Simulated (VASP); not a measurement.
Input of a VASP 6.6.1 run:

INCAR

```
PREC     = Accurate       # precision mode
ENCUT    = 520            # plane-wave cutoff, eV
EDIFF    = 1E-7           # SCF threshold, eV
ISMEAR   = 0              # smearing method
SIGMA    = 0.15           # smearing width, eV
LREAL    = F              # projectors in reciprocal space
LASPH    = T              # aspherical terms in the spheres
NELM     = 80             # most SCF steps
ALGO     = Fast           # electronic algorithm
ISIF     = 2              # what is computed and relaxed
LWAVE    = F              # write WAVECAR
LCHARG   = T              # write CHGCAR
GGA      = PE             # functional
LELF     = T              # ELF
LVHAR    = T            
NBANDS   = 12             # bands
```

KPOINTS

```
regular mesh
0
Gamma
  18 18 18
```

POSCAR

```
Ti
1.0
    0.0000000000      2.1518670410      2.0558584513
    1.9598498616      0.0000000000      2.0558584513
    1.9598498616      2.1518670410      0.0000000000
Ti
1
Direct
    0.0000000000      0.0000000000      0.0000000000
```

Potentials or basis: VASP PAW PBE potentials, release 64 (Ti_sv).

Run with:

```bash
$ cat potpaw_PBE.64/Ti_sv/POTCAR > POTCAR
$ mpirun -np 1 vasp_std > vasp.out
```

(1) Predict the band gap on the k mesh.

(2) What does it give for the pressure?

Answers

(1) zero (bands 6 and 7 overlap by 1.31 eV).

(2) 0.0 GPa.

Caveat: the cell differs from its parent crystal (normal strain along x -0.0467, normal strain along y +0.0467).

Run time: the PBE single point behind this needed 3.2 min of wall time on one MPI rank of Intel Xeon Platinum 8488C (Sapphire Rapids). The host was shared, so the time is rough.
